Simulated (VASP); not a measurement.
# Sr2Tl (I4_1/amd) in VASP: notebook

The runs below take Sr2Tl through single point, with PBE.

Everything below comes from runs of VASP 6.6.1. Logs are shortened: lines on timing, memory, paths and dates and some standing lists are left out, and cuts for length are marked.

### 1 The cell of the first run

Symmetry: I4_1/amd, No. 141, tetragonal system. Conventional cell: a = 6.690 Å, b = 6.690 Å, c = 12.591 Å, α = 90.00°, β = 90.00°, γ = 90.00°. Within 4.4 Å of Sr (site symmetry 2mm) lie 3 Tl at 3.35 to 3.38 Å and 2 Sr at 4.28 Å. Tl (site symmetry -4m2) has 6 Sr at 3.35 to 3.38 Å within 4.4 Å.

### 2 Single point, PBE

The input, INCAR:

```
SYSTEM = Sr2Tl
  ALGO = Fast
  EDIFF = 1E-7
  ENCUT = 520
  GGA = PE
  ISIF = 2
  ISMEAR = 0
  LASPH = .TRUE.
  LCHARG = .FALSE.
  LREAL = .FALSE.
  LWAVE = .FALSE.
  NBANDS = 42
  NELM = 80
  PREC = Accurate
  SIGMA = 0.1
```

The input, KPOINTS:

```
k-points
0
G
  4 4 4
  0 0 0
```

The input, POSCAR:

```
Sr2Tl
1.0
   -3.3452302139      3.3452302139      6.2954540723
    3.3452302139     -3.3452302139      6.2954540723
    3.3452302139      3.3452302139     -6.2954540723
Sr Tl
4 2
Direct
    0.2688272138      0.2688272138      0.0000000000
    1.0188272138      0.5188272138      0.5000000000
    0.4811727862     -0.0188272138      0.5000000000
    0.7311727862      0.7311727862      0.0000000000
    0.0000000000      0.0000000000      0.0000000000
    0.7500000000      0.2500000000      0.5000000000
```

Potentials or basis: VASP PAW PBE potentials, release 64 (Sr_sv, Tl_d).

Launch:

```
$ cat potpaw_PBE.64/Sr_sv/POTCAR potpaw_PBE.64/Tl_d/POTCAR > POTCAR
$ mpirun -np 1 vasp_std > vasp.out
```

OUTCAR:

```text
SYSTEM = Sr2Tl
   EDIFF = 1E-7
   ENCUT = 520
   GGA = PE
   ISIF = 2
   ISMEAR = 0
   LASPH = .TRUE.
   LREAL = .FALSE.
   NELM = 80
   PREC = Accurate

 ion  position               nearest neighbor table
   1  0.269  0.269  0.000-   6 3.35   6 3.35   5 3.38   3 4.28   3 4.28   2 4.59   2 4.59   2 4.59
                             2 4.59   4 4.75   4 4.75   4 4.75   4 4.75   3 4.93   3 4.93
   2  0.019  0.519  0.500-   5 3.35   5 3.35   6 3.38   4 4.28   4 4.28   1 4.59   1 4.59   1 4.59
                             1 4.59   3 4.75   3 4.75   3 4.75   3 4.75   4 4.93   4 4.93
   3  0.481  0.981  0.500-   5 3.35   5 3.35   6 3.38   1 4.28   1 4.28   4 4.59   4 4.59   4 4.59
                             4 4.59   2 4.75   2 4.75   2 4.75   2 4.75   1 4.93   1 4.93
   4  0.731  0.731  0.000-   6 3.35   6 3.35   5 3.38   2 4.28   2 4.28   3 4.59   3 4.59   3 4.59
                             3 4.59   1 4.75   1 4.75   1 4.75   1 4.75   2 4.93   2 4.93
   5  0.000  0.000  0.000-   2 3.35   3 3.35   2 3.35   3 3.35   1 3.38   4 3.38
   6  0.750  0.250  0.500-   1 3.35   4 3.35   1 3.35   4 3.35   3 3.38   2 3.38

  LATTYP: Found a body centered tetragonal cell.
 ALAT       =     6.6904604278
 C/A-ratio  =     1.8819195301

  Lattice vectors:

 A1 = (  -3.3452302139,   3.3452302139,   6.2954540723)
 A2 = (   3.3452302139,  -3.3452302139,   6.2954540723)
 A3 = (   3.3452302139,   3.3452302139,  -6.2954540723)

Analysis of symmetry for initial positions (statically):
=====================================================================
 Subroutine PRICEL returns:
 Original cell was already a primitive cell.

 Routine SETGRP: Setting up the symmetry group for a
 body centered tetragonal supercell.

 Subroutine GETGRP returns: Found 16 space group operations
 (whereof  8 operations were pure point group operations)
 out of a pool of 16 trial point group operations.

The static configuration has the point symmetry D_2d.
 The point group associated with its full space group is D_4h.

Analysis of symmetry for dynamics (positions and initial velocities):
=====================================================================
 Subroutine PRICEL returns:
 Original cell was already a primitive cell.

 Routine SETGRP: Setting up the symmetry group for a
 body centered tetragonal supercell.

 Subroutine GETGRP returns: Found 16 space group operations
 (whereof  8 operations were pure point group operations)
 out of a pool of 16 trial point group operations.

The dynamic configuration has the point symmetry D_2d.
 The point group associated with its full space group is D_4h.

 Subroutine INISYM returns: Found 16 space group operations
 (whereof  8 operations are pure point group operations),
 and found     1 'primitive' translations

----------------------------------------------------------------------------------------

                                     Primitive cell

  volume of cell :     281.7988

  direct lattice vectors                    reciprocal lattice vectors
    -3.345230214  3.345230214  6.295454072     0.000000000  0.149466544  0.079422389
     3.345230214 -3.345230214  6.295454072     0.149466544  0.000000000  0.079422389
     3.345230214  3.345230214 -6.295454072     0.149466544  0.149466544  0.000000000

  length of vectors
     7.874888719  7.874888719  7.874888719     0.169257684  0.169257684  0.211377614

  position of ions in fractional coordinates (direct lattice)
     0.268827214  0.268827214  0.000000000
     0.018827214  0.518827214  0.500000000
     0.481172786  0.981172786  0.500000000
     0.731172786  0.731172786  0.000000000
     0.000000000  0.000000000  0.000000000
     0.750000000  0.250000000  0.500000000

  ion indices of the primitive-cell ions
   primitive index   ion index
                 1           1
                 2           2
                 3           3
                 4           4
                 5           5
                 6           6

----------------------------------------------------------------------------------------

 KPOINTS: k-points

Automatic generation of k-mesh.
 Grid dimensions read from file:
 generate k-points for:    4    4    4

 Generating k-lattice:

  Cartesian coordinates                     Fractional coordinates (reciprocal lattice)
     0.000000000  0.037366636  0.019855597     0.250000000 -0.000000000  0.000000000
     0.037366636  0.000000000  0.019855597    -0.000000000  0.250000000  0.000000000
     0.037366636  0.037366636  0.000000000     0.000000000  0.000000000  0.250000000

  Length of vectors
     0.042314421  0.042314421  0.052844404

  Shift w.r.t. Gamma in fractional coordinates (k-lattice)
     0.000000000  0.000000000  0.000000000

 Subroutine IBZKPT returns following result:
 ===========================================

 Found     13 irreducible k-points:

 Following reciprocal coordinates:
            Coordinates               Weight
  0.000000  0.000000  0.000000      1.000000
  0.250000  0.000000  0.000000      8.000000
  0.500000  0.000000  0.000000      4.000000
  0.250000  0.250000  0.000000      8.000000
  0.500000  0.250000  0.000000     16.000000
 -0.250000  0.250000  0.000000      4.000000
  0.500000  0.500000  0.000000      2.000000
  0.250000  0.250000  0.250000      2.000000
 -0.250000  0.250000  0.250000      4.000000
  0.500000  0.500000  0.250000      4.000000
 -0.250000  0.500000  0.250000      8.000000
 -0.250000 -0.250000  0.250000      2.000000
  0.500000  0.500000  0.500000      1.000000
   k-points           NKPTS =     13   k-points in BZ     NKDIM =     13   number of bands    NBANDS=     42
   number of dos      NEDOS =    301   number of ions     NIONS =      6
   total plane-waves  NPLWV = 216000
   dimension x,y,z NGX =    60 NGY =   60 NGZ =   60
   dimension x,y,z NGXF=   120 NGYF=  120 NGZF=  120
   ions per type =               4   2
   NGX,Y,Z   is equivalent  to a cutoff of  12.67, 12.67, 12.67 a.u.
   NGXF,Y,Z  is equivalent  to a cutoff of  25.33, 25.33, 25.33 a.u.
 SYSTEM =  Sr2Tl
   PREC   = accura    normal or accurate (medium, high low for compatibility)
   ISTART =      0    job   : 0-new  1-cont  2-samecut
   ICHARG =      2    charge: 1-file 2-atom 10-const
   ISPIN  =      1    spin polarized calculation?
   LNONCOLLINEAR =      F non collinear calculations
   LSORBIT =      F    spin-orbit coupling
   LASPH  =      T    aspherical Exc in radial PAW
   ENCUT  =  520.0 eV  38.22 Ry    6.18 a.u.  14.64 14.64 14.64*2*pi/ulx,y,z
   NELM   =     80;   NELMIN=  2; NELMDL= -5     # of ELM steps
   EDIFF  = 0.1E-06   stopping-criterion for ELM
   LREAL  =      F    real-space projection
   EDIFFG = 0.1E-05   stopping-criterion for IOM
   NSW    =      0    number of steps for IOM
   IBRION =     -1    ionic relax: 0-MD 1-quasi-New 2-CG
   NFREE  =      0    steps in history (QN), initial steepest desc. (CG)
   ISIF   =      2    stress and relaxation
   ISYM   =      2    0-nonsym 1-usesym 2-fastsym
   POTIM  = 0.5000    time-step for ionic-motion
   TEBEG  =    0.0;   TEEND  =   0.0 temperature during run
   PSTRESS=    0.0 pullay stress
   NELECT =      66.0000    total number of electrons
   NUPDOWN=      -1.0000    fix difference up-down
   EMIN   =  10.00;   EMAX   =-10.00  energy-range for DOS
   EFERMI =   0.00;   METHOD = LEGACY
   ISMEAR =     0;   SIGMA  =   0.10  broadening in eV -4-tet -1-fermi 0-gaus
   EFERMI_NEDOS =   21; number of points for ismear=-14 and -15
   IALGO  =     68    algorithm
   IMIX   =      4    mixing-type and parameters
     AMIX     =   0.40;   BMIX     =  1.00
     AMIX_MAG =   1.60;   BMIX_MAG =  1.00
  volume/ion in A,a.u.               =      46.97       316.95
  Fermi-wavevector in a.u.,A,eV,Ry     =   1.009121  1.906962 13.855147  1.018325
  Thomas-Fermi vector in A             =   2.142030
   LORBIT       =      0    0 simple, 1 ext, 2 COOP (PROOUT), +10 PAW based schemes
   GGA     = PE    functional components
   LHFCALC =     F    Hartree Fock is set to
   AEXX    =    0.0000 exact exchange contribution
   IVDW    =     0    specifies the selected vdW correction
   LEPSILON=     F    determine dielectric tensor
   LRPA    =     F    only Hartree local field effects (RPA)
 non-spin polarized calculation
 RMM-DIIS sequential band-by-band and
 Gauss-broadening in eV      SIGMA  =   0.10
  energy-cutoff  :      520.00
  volume of cell :      281.80
 maximum number of plane-waves:      7624
 NGX is ok and might be reduce to    60

 number of electron      66.0000005 magnetization

 Free energy of the ion-electron system (eV)
  ---------------------------------------------------
  ext. energy  EPLUGINS =         0.00000000
  ---------------------------------------------------
  free energy    TOTEN  =       -11.88507256 eV

  energy without entropy =      -11.85282140  energy(sigma->0) =      -11.86894698

 E-fermi :   2.3885     XC(G=0):  -7.8058

 val. band max:        2.3695485864   @ k =   0.2500   0.0000   0.0000
 cond. band min:       2.3900590582   @ k =   0.0000   0.0000   0.0000
 fundamental gap:      0.0205104718
 Fermi energy:         2.3884691665

 k-point     1 :       0.0000    0.0000    0.0000
  band No.  band energies     occupation
      1     -34.1219      2.00000
      2     -34.1164      2.00000
      3     -34.1147      2.00000
      4     -34.1134      2.00000
      5     -16.1707      2.00000
      6     -16.1707      2.00000
[... 34 lines left out ...]
     41       4.9750      0.00000
     42       4.9899      0.00000

 k-point     2 :       0.2500    0.0000    0.0000
  band No.  band energies     occupation
      1     -34.1207      2.00000
      2     -34.1167      2.00000
      3     -34.1152      2.00000
      4     -34.1138      2.00000
      5     -16.1721      2.00000
      6     -16.1718      2.00000
[... 484 lines left out ...]
     41       4.5704      0.00000
     42       4.5727      0.00000

 k-point    13 :       0.5000    0.5000    0.5000
  band No.  band energies     occupation
      1     -34.1188      2.00000
      2     -34.1188      2.00000
      3     -34.1145      2.00000
      4     -34.1145      2.00000
      5     -16.1817      2.00000
      6     -16.1817      2.00000
[... 34 lines left out ...]
     41       4.7049      0.00000
     42       4.8588      0.00000

------------------------ aborting loop because EDIFF is reached ----------------------------------------

  FORCE on cell =-STRESS in cart. coord.  units (eV):
  Direction    XX          YY          ZZ          XY          YZ          ZX
  --------------------------------------------------------------------------------------
  -------------------------------------------------------------------------------------
  Total        0.1360279      0.1360279      0.1394529      0.0000000      0.0000000      0.0000000
  in kB        0.7733918      0.7733918      0.7928645      0.0000000      0.0000000      0.0000000
  external PRESSURE =       0.7798827 kB  Pullay stress =       0.0000000 kB

 VOLUME and BASIS-vectors are now :
 -----------------------------------------------------------------------------
  energy-cutoff  :      520.00
  volume of cell :      281.80
      direct lattice vectors                 reciprocal lattice vectors
    -3.345230214  3.345230214  6.295454072     0.000000000  0.149466544  0.079422389
     3.345230214 -3.345230214  6.295454072     0.149466544  0.000000000  0.079422389
     3.345230214  3.345230214 -6.295454072     0.149466544  0.149466544  0.000000000

 POSITION                                       TOTAL-FORCE (eV/Angst)
 -----------------------------------------------------------------------------------
      0.00000      0.00000      3.38478        -0.000000      0.000000      0.011147
      3.34523      0.00000      0.23705         0.000000     -0.000000      0.011147
      3.34523      0.00000      6.05840         0.000000     -0.000000     -0.011147
      0.00000      0.00000      9.20613        -0.000000      0.000000     -0.011147
      0.00000      0.00000      0.00000         0.000000      0.000000      0.000000
     -0.00000      3.34523      3.14773         0.000000      0.000000      0.000000
 -----------------------------------------------------------------------------------
    total drift:                               -0.000000     -0.000000      0.000000

  FREE ENERGIE OF THE ION-ELECTRON SYSTEM (eV)
  ---------------------------------------------------
  free  energy   TOTEN  =       -11.8850725624 eV

  energy  without entropy=      -11.8528214028  energy(sigma->0) =      -11.86894698
```

Wall time 6.8 min (1 thread of AMD EPYC 9R45 (Zen 5), shared host); peak memory 0.51 GiB.

What came out:

```yaml
Free_energy: -11.8851 eV
Pressure: 0.1 GPa
Largest_force: 0.011 eV/Å
Band_gap_on_the_k_mesh: zero (bands 33 and 34 overlap by 0.72 eV)
```

Forces in eV/Å, atoms in the order of the input:
```
Sr   0.000  0.000  0.011
Sr   0.000  0.000  0.011
Sr   0.000  0.000 -0.011
Sr   0.000  0.000 -0.011
Tl   0.000  0.000  0.000
Tl   0.000  0.000  0.000
```

Caveat: spin-orbit coupling is left out, which moves the levels of the heavy elements.

### 3 Single point, PBE

This run uses another cell than the first one, of 32.83 Å³/atom.

The input, INCAR:

```
SYSTEM = Sr2Tl
PREC     = Accurate       ! precision mode
ENCUT    = 520            ! plane-wave cutoff, eV
EDIFF    = 1E-7           ! SCF threshold, eV
ISMEAR   = 0              ! smearing method
SIGMA    = 0.1            ! smearing width, eV
LREAL    = .False.        ! projectors in reciprocal space
LASPH    = .True.         ! aspherical terms in the spheres
NELM     = 60             ! most SCF steps
ALGO     = Fast           ! electronic algorithm
ISIF     = 2              ! what is computed and relaxed
LWAVE    = .False.        ! write WAVECAR
LCHARG   = .False.        ! write CHGCAR
GGA      = PE             ! functional
NBANDS   = 42             ! bands
```

The input, KPOINTS:

```
regular mesh
0
Gamma
  6 6 6
  0 0 0
```

The input, POSCAR:

```
Sr2Tl
1.0
   -2.6957445844      2.6957445844      6.7760406807
    2.6957445844     -2.6957445844      6.7760406807
    2.6957445844      2.6957445844     -6.7760406807
Sr Tl
4 2
Direct
    0.2066000000      0.2066000000      0.0000000000
    0.9566000000      0.4566000000      0.5000000000
    0.5434000000      0.0434000000      0.5000000000
    0.7934000000      0.7934000000      0.0000000000
    0.0000000000      0.0000000000      0.0000000000
    0.7500000000      0.2500000000      0.5000000000
```

Potentials or basis: VASP PAW PBE potentials, release 64 (Sr_sv, Tl_d).

Launch:

```
$ cat potpaw_PBE.64/Sr_sv/POTCAR potpaw_PBE.64/Tl_d/POTCAR > POTCAR
$ mpirun -np 1 vasp_std > vasp.out
```

It took 15 min on 1 thread of AMD EPYC 9R45 (Zen 5), shared host; peak memory 0.54 GiB.

The run converged. Its results:

```
Free energy            : -3.9679 eV
Pressure               : 25.5 GPa
Largest force          : 1.831 eV/Å
Band gap on the k mesh : zero (bands 33 and 34 overlap by 0.67 eV)
```

Forces on the atoms (eV/Å):
```
Sr   0.000  0.000  1.831
Sr   0.000  0.000  1.831
Sr   0.000  0.000 -1.831
Sr   0.000  0.000 -1.831
Tl   0.000  0.000  0.000
Tl   0.000  0.000  0.000
```

Stress tensor (GPa, compression positive):
```
24.59  0.00  0.00
 0.00 24.59  0.00
 0.00  0.00 27.22
```

Levels at points of the mesh, in eV from the Fermi level:
| k point | band 29 | band 30 | band 31 | band 32 | band 33 | band 34 | band 35 | band 36 | band 37 | band 38 |
| --- | --- | --- | --- | --- | --- | --- | --- | --- | --- | --- |
| (0.00, 0.00, 0.00) | -1.23 | -0.88 | -0.63 | 0.11 | 0.11 | 0.44 | 0.65 | 0.65 | 1.21 | 1.33 |
| (0.50, 0.00, 0.00) | -2.34 | -1.83 | -0.48 | -0.37 | -0.10 | 0.00 | 0.71 | 0.86 | 0.93 | 1.09 |
| (0.50, 0.50, 0.00) | -2.26 | -2.26 | -1.80 | -1.80 | -0.08 | -0.08 | 0.82 | 0.82 | 1.39 | 1.39 |
| (0.50, 0.50, 0.50) | -1.82 | -1.82 | 0.45 | 0.45 | 0.56 | 0.56 | 0.61 | 0.61 | 1.31 | 1.31 |

Caveat: the cell stands under pressure; spin-orbit coupling is left out, which moves the levels of the heavy elements; forces of over 1 eV/Å act on the atoms, so gaps and moduli don't describe the material at rest.

The gap in the log of VASP goes by the Fermi energy; the results here count the filled bands.